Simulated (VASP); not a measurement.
Input of a VASP 6.6.1 run:

The input INCAR:

```
ALGO = Normal ; DIPOL = 0.5 0.5 0.500
EDIFF = 1E-6 ; ENCUT = 420
GGA_COMPAT = False ; IDIPOL = 3
ISIF = 2 ; ISMEAR = 0
LASPH = True ; LCHARG = True
LDIPOL = True ; LELF = True
LREAL = False ; LVACPOTAV = True
LVHAR = True ; LWAVE = False
NBANDS = 11 ; NELM = 120
NELMDL = -8 ; PREC = Accurate
SIGMA = 0.02
```

The input KPOINTS:

```
k-points
0
Gamma
  12 12 1
```

The input POSCAR:

```
BP
1.0
    2.9410000000      0.0000000000      0.0000000000
   -1.4705000000      2.5469807125      0.0000000000
    0.0000000000      0.0000000000     28.0000000000
B P
1 1
Direct
    0.3333333333      0.6666666667      0.5051071429
    0.6666666667      0.3333333333      0.4948928571
```

Potentials or basis: VASP PAW LDA potentials, release 64 (B, P).

Run with:

```console
$ cat potpaw_LDA.64/B/POTCAR potpaw_LDA.64/P/POTCAR > POTCAR
$ mpirun -np 1 vasp_std > vasp.out
```

Q: Predict the band gap on the k mesh.

A: 0.78 eV.

Q: What does it give for the largest force?

A: 0.226 eV/Å.

Forces on the atoms (eV/Å):
```
B    0.000  0.000 -0.226
P    0.000  0.000  0.226
```

Caveat: semilocal functionals underestimate gaps, and a narrow one can read as zero.

Run time: the LDA single point behind this (2 atoms in its input) took 89 s of wall time on one MPI rank of Intel Xeon 8259CL. The host was shared, so the time is rough.
